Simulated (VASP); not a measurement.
# CO (P4/nmm) in VASP: a series of runs, part 2 of 2

VASP 6.6.1.

## (5) Single point, PBE

Input file INCAR:

```
SYSTEM = CO
ALGO = Normal
EDIFF = 1E-6
ENCUT = 600
GGA = PE
GGA_COMPAT = .FALSE.
ISIF = 2
ISMEAR = 0
LASPH = .TRUE.
LCHARG = .FALSE.
LREAL = .FALSE.
LWAVE = .FALSE.
NBANDS = 18
NELM = 120
PREC = Accurate
SIGMA = 0.1
```

Input file KPOINTS:

```
k-points
0
G
  14 14 12
  0 0 0
```

Input file POSCAR:

```
CO
1.0
    3.1209159327      0.0000000000      0.0000000000
    0.0000000000      3.1209159327      0.0000000000
    0.0000000000      0.0000000000      3.7652165670
C O
2 2
Direct
    0.0000000000      0.5000000000      0.1931073190
    0.5000000000      0.0000000000      0.8068926810
    0.0000000000      0.0000000000      0.0000000000
    0.5000000000      0.5000000000      0.0000000000
```

Potentials or basis: VASP PAW PBE potentials, release 64 (C, O).

Command:

```sh
cat potpaw_PBE.64/C/POTCAR potpaw_PBE.64/O/POTCAR > POTCAR
mpirun -np 1 vasp_std > vasp.out
```

OUTCAR:

```text
SYSTEM = CO
   EDIFF = 1E-6
   ENCUT = 600
   GGA = PE
   ISIF = 2
   ISMEAR = 0
   LASPH = .TRUE.
   LREAL = .FALSE.
   NELM = 120
   PREC = Accurate

 ion  position               nearest neighbor table
   1  0.000  0.500  0.193-   3 1.72   4 1.72   3 1.72   4 1.72
   2  0.500  0.000  0.807-   3 1.72   4 1.72   4 1.72   3 1.72
   3  0.000  0.000  0.000-   1 1.72   2 1.72   1 1.72   2 1.72
   4  0.500  0.500  0.000-   1 1.72   2 1.72   2 1.72   1 1.72

  LATTYP: Found a simple tetragonal cell.
 ALAT       =     3.1209159327
 C/A-ratio  =     1.2064460076

  Lattice vectors:

 A1 = (   3.1209159327,   0.0000000000,   0.0000000000)
 A2 = (   0.0000000000,   3.1209159327,   0.0000000000)
 A3 = (   0.0000000000,   0.0000000000,   3.7652165670)

Analysis of symmetry for initial positions (statically):
=====================================================================
 Subroutine PRICEL returns:
 Original cell was already a primitive cell.

 Routine SETGRP: Setting up the symmetry group for a
 simple tetragonal supercell.

 Subroutine GETGRP returns: Found 16 space group operations
 (whereof  8 operations were pure point group operations)
 out of a pool of 16 trial point group operations.

The static configuration has the point symmetry D_2d.
 The point group associated with its full space group is D_4h.

Analysis of symmetry for dynamics (positions and initial velocities):
=====================================================================
 Subroutine PRICEL returns:
 Original cell was already a primitive cell.

 Routine SETGRP: Setting up the symmetry group for a
 simple tetragonal supercell.

[... 122 lines left out ...]
   EMIN   =  10.00;   EMAX   =-10.00  energy-range for DOS
   EFERMI =   0.00;   METHOD = LEGACY
   ISMEAR =     0;   SIGMA  =   0.10  broadening in eV -4-tet -1-fermi 0-gaus
   EFERMI_NEDOS =   21; number of points for ismear=-14 and -15
   IALGO  =     38    algorithm
   IMIX   =      4    mixing-type and parameters
     AMIX     =   0.40;   BMIX     =  1.00
     AMIX_MAG =   1.60;   BMIX_MAG =  1.00
  volume/ion in A,a.u.               =       9.17        61.87
  Fermi-wavevector in a.u.,A,eV,Ry     =   1.337520  2.527545 24.340258  1.788958
  Thomas-Fermi vector in A             =   2.466062
   LORBIT       =      0    0 simple, 1 ext, 2 COOP (PROOUT), +10 PAW based schemes
   GGA     = PE    functional components
   LHFCALC =     F    Hartree Fock is set to
   AEXX    =    0.0000 exact exchange contribution
   IVDW    =     0    specifies the selected vdW correction
   LEPSILON=     F    determine dielectric tensor
   LRPA    =     F    only Hartree local field effects (RPA)
 non-spin polarized calculation
 Gauss-broadening in eV      SIGMA  =   0.10
  energy-cutoff  :      600.00
  volume of cell :       36.67
 maximum number of plane-waves:      1252
 NGX is ok and might be reduce to    28

 number of electron      20.0000001 magnetization

 Free energy of the ion-electron system (eV)
  ---------------------------------------------------
  ext. energy  EPLUGINS =         0.00000000
  ---------------------------------------------------
  free energy    TOTEN  =       -20.75452473 eV

  energy without entropy =      -20.74950586  energy(sigma->0) =      -20.75201529

 E-fermi :   3.6867     XC(G=0): -10.6438

 val. band max:        3.6765410389   @ k =   0.2857   0.0000   0.2500
 cond. band min:       3.6918582394   @ k =   0.1429   0.1429   0.5000
 fundamental gap:      0.0153172005
 Fermi energy:         3.6867123330

 k-point     1 :       0.0000    0.0000    0.0000
  band No.  band energies     occupation
      1     -20.4719      2.00000
      2     -14.5692      2.00000
      3      -7.0037      2.00000
      4      -6.3916      2.00000
      5      -6.3916      2.00000
      6      -1.3268      2.00000
[... 481 lines left out ...]
      5      -4.1911      2.00000
      6      -2.4030      2.00000
[... 10 lines left out ...]
     17      15.2941      0.00000
     18      15.5884      0.00000

 [... further k-points ...]

------------------------ aborting loop because EDIFF is reached ----------------------------------------

  FORCE on cell =-STRESS in cart. coord.  units (eV):
  Direction    XX          YY          ZZ          XY          YZ          ZX
  --------------------------------------------------------------------------------------
  -------------------------------------------------------------------------------------
  Total       -0.0582825     -0.0582825     -0.0784670      0.0000000      0.0000000      0.0000000
  in kB       -2.5462109     -2.5462109     -3.4280203      0.0000000      0.0000000      0.0000000
  external PRESSURE =      -2.8401474 kB  Pullay stress =       0.0000000 kB

 VOLUME and BASIS-vectors are now :
 -----------------------------------------------------------------------------
  energy-cutoff  :      600.00
  volume of cell :       36.67
      direct lattice vectors                 reciprocal lattice vectors
     3.120915933  0.000000000  0.000000000     0.320418756  0.000000000  0.000000000
     0.000000000  3.120915933  0.000000000     0.000000000  0.320418756  0.000000000
     0.000000000  0.000000000  3.765216567     0.000000000  0.000000000  0.265588973

 POSITION                                       TOTAL-FORCE (eV/Angst)
 -----------------------------------------------------------------------------------
      0.00000      1.56046      0.72709         0.000000      0.000000      0.009899
      1.56046      0.00000      3.03813         0.000000      0.000000     -0.009899
      0.00000      0.00000      0.00000         0.000000     -0.000000      0.000000
      1.56046      1.56046      0.00000        -0.000000      0.000000      0.000000
 -----------------------------------------------------------------------------------
    total drift:                                0.000000      0.000000     -0.000000

  FREE ENERGIE OF THE ION-ELECTRON SYSTEM (eV)
  ---------------------------------------------------
  free  energy   TOTEN  =       -20.7545247298 eV

  energy  without entropy=      -20.7495058571  energy(sigma->0) =      -20.75201529
```

OSZICAR:

```text
N       E                     dE             d eps       ncg     rms          rms(c)
DAV:   1     0.779786466489E+02    0.77979E+02   -0.11406E+04  9072   0.117E+03
DAV:   2    -0.179647134173E+02   -0.95943E+02   -0.92129E+02 12650   0.230E+02
DAV:   3    -0.217223822128E+02   -0.37577E+01   -0.37146E+01 10224   0.429E+01
DAV:   4    -0.217463210701E+02   -0.23939E-01   -0.23921E-01 10428   0.394E+00
DAV:   5    -0.217464543169E+02   -0.13325E-03   -0.13324E-03  9862   0.287E-01    0.784E+00
DAV:   6    -0.209473883882E+02    0.79907E+00   -0.39512E+00  9398   0.132E+01    0.381E+00
DAV:   7    -0.207711303278E+02    0.17626E+00   -0.80236E-01  9524   0.573E+00    0.180E+00
DAV:   8    -0.207520098620E+02    0.19120E-01   -0.10221E-01  9372   0.190E+00    0.450E-01
DAV:   9    -0.207544891985E+02   -0.24793E-02   -0.96314E-03  9370   0.684E-01    0.189E-01
DAV:  10    -0.207545009674E+02   -0.11769E-04   -0.12794E-03  9504   0.240E-01    0.298E-02
DAV:  11    -0.207545239311E+02   -0.22964E-04   -0.76711E-05  9638   0.620E-02    0.941E-03
DAV:  12    -0.207545247298E+02   -0.79872E-06   -0.82962E-06 10214   0.195E-02
   1 F= -.20754525E+02 E0= -.20752015E+02  d E =-.501887E-02
```

Run time: 3.6 min. Hardware: 1 thread of Oxide Virtual Turin-like, shared host; peak memory 0.25 GiB.

Results:

| Item | Value |
| --- | --- |
| Free energy | -20.7545 eV |
| Pressure | -0.3 GPa |
| Largest force | 0.010 eV/Å |
| Band gap on the k mesh | zero (bands 10 and 11 overlap by 0.09 eV) |

Forces in eV/Å, atoms in the order of the input:
```
C    0.000  0.000  0.010
C    0.000  0.000 -0.010
O    0.000  0.000  0.000
O    0.000  0.000  0.000
```

## (6) Overview

| spin | cell | k mesh | smearing | gap on the mesh (eV) | pressure (GPa) | largest force (eV/Å) |
| --- | --- | --- | --- | --- | --- | --- |
| off | a = 3.121, b = 3.765, c = 6.242 Å, 8 atoms, atomic positions A | 8 × 6 × 4 | gaussian 0.1 eV | 0.05 | -0.1 | 0.12 |
| off | a = 3.124, b = 3.124, c = 3.747 Å, 4 atoms, atomic positions B | 14 × 14 × 12 | methfessel-paxton 0.1 eV | none | -0.3 | 0.03 |
| collinear, ferromagnetic start | a = 3.392, b = 3.392, c = 4.286 Å, 4 atoms, atomic positions C | 6 × 6 × 4 | gaussian 0.1 eV | none | -22.0 | 3.11 |
| off | a = 3.121, b = 3.121, c = 3.765 Å, 4 atoms, atomic positions D | 14 × 14 × 12 | gaussian 0.1 eV | none | -0.3 | 0.01 |

Alike in all rows: task single point; level PBE; potentials or basis VASP PAW PBE potentials, release 64 (C, O); cutoff (eV) 600.

Caveats: some runs use coarse meshes; forces of over 1 eV/Å act on the atoms, so gaps and moduli don't describe the material at rest (at least some runs).

Absolute energies hang on the potentials; compare differences alone.

The gap in the log of VASP goes by the Fermi energy; the results here count the filled bands.